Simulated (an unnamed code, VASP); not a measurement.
P: VASP beside the unnamed code

File INCAR:

```
SYSTEM = P
PREC = Accurate
ENCUT = 520
EDIFF = 1E-6
ISMEAR = -1
SIGMA = 0.02
LREAL = .False.
LASPH = .True.
NELM = 60
ALGO = Normal
ISIF = 2
LWAVE = .False.
LCHARG = .False.
LDIPOL = .True.
IDIPOL = 3
DIPOL = 0.5 0.5 0.341
GGA = PE
NBANDS = 18
```

KPOINTS

```
Automatic mesh
0
Gamma
  6 8 1
  0 0 0
```

The input POSCAR:

```
P
1.0
    4.6275012813      0.0000000000      0.0000000000
    0.0000000000      3.3577049027      0.0000000000
    0.0000000000      0.0000000000     27.8195791164
P
4
Direct
    0.0921367055      0.0000000000      0.3788405319
    0.4078632945      0.5000000000      0.3788405319
    0.5921367055      0.5000000000      0.3041316986
    0.9078632945      0.0000000000      0.3041316986
```

Input for the unnamed code:

```yaml
crystal:
  lattice:
    - [4.6275012813, 0.0, 0.0]
    - [0.0, 3.3577049027, 0.0]
    - [0.0, 0.0, 27.8195791164]
  atoms:
    - { symbol: P, position: [0.0921367055, 0.0, 0.3788405319] }
    - { symbol: P, position: [0.4078632945, 0.5, 0.3788405319] }
    - { symbol: P, position: [0.5921367055, 0.5, 0.3041316986] }
    - { symbol: P, position: [0.9078632945, 0.0, 0.3041316986] }
  periodic: [true, true, false]
kpoints:
  mp_grid: { grid: [6, 8, 1] }
  band_path:
    path:
      - [0.0, 0.0, 0.0]
      - [0.5, 0.0, 0.0]
      - [0.5, 0.5, 0.0]
      - [0.0, 0.5, 0.0]
      - [0.0, -0.028646, 0.0]
    npoints: 1
hamiltonian:
  xc: pbe
scf:
  occupations: { method: fermi_dirac, width: 0.02 }
  n_extra_bands: 5
output:
  forces: true
  stress: true
  eigenvalues: true
```

Change from the starting cell: uniaxial_y strain +2.0%.

Alike in both runs: task single point; functional PBE; k mesh 6 × 8 × 1; occupations fermi-dirac, width 0.02 eV; no spin polarisation.

|  | VASP | unnamed code |
| --- | --- | --- |
| version | VASP 6.6.1 | unnamed code |
| potentials or method | VASP PAW PBE potentials, release 64 (P) | plane waves, PAW |
| plane-wave cutoff (eV) | 520 | 420 |
| valence electrons in the cell | 20 | 20 |

|  | VASP | unnamed code | unnamed code less VASP |
| --- | --- | --- | --- |
| gap on the k mesh at the Fermi level (eV) | 1.04 | 1.02 | -0.016 |
| rms of the force components (eV/Å) | 0.113 | 0.139 | +0.0259 |

Atom by atom the forces differ by 0.027 eV/Å (rms over components).

Run times:

- unnamed code: 4.1 s of wall time on 2 threads of an AMD EPYC 7R13 (Zen 3), started by `dft run input.yaml --threads 2 --pin off --max-ram 20275MiB --backend cpu --events-out ev --progress --plain --runs-dir out`.

Each time is that of a single run on a shared host, so it is rough. A time includes anything else that the run computed. The unnamed code was a development build. These times show the scale of the cost.
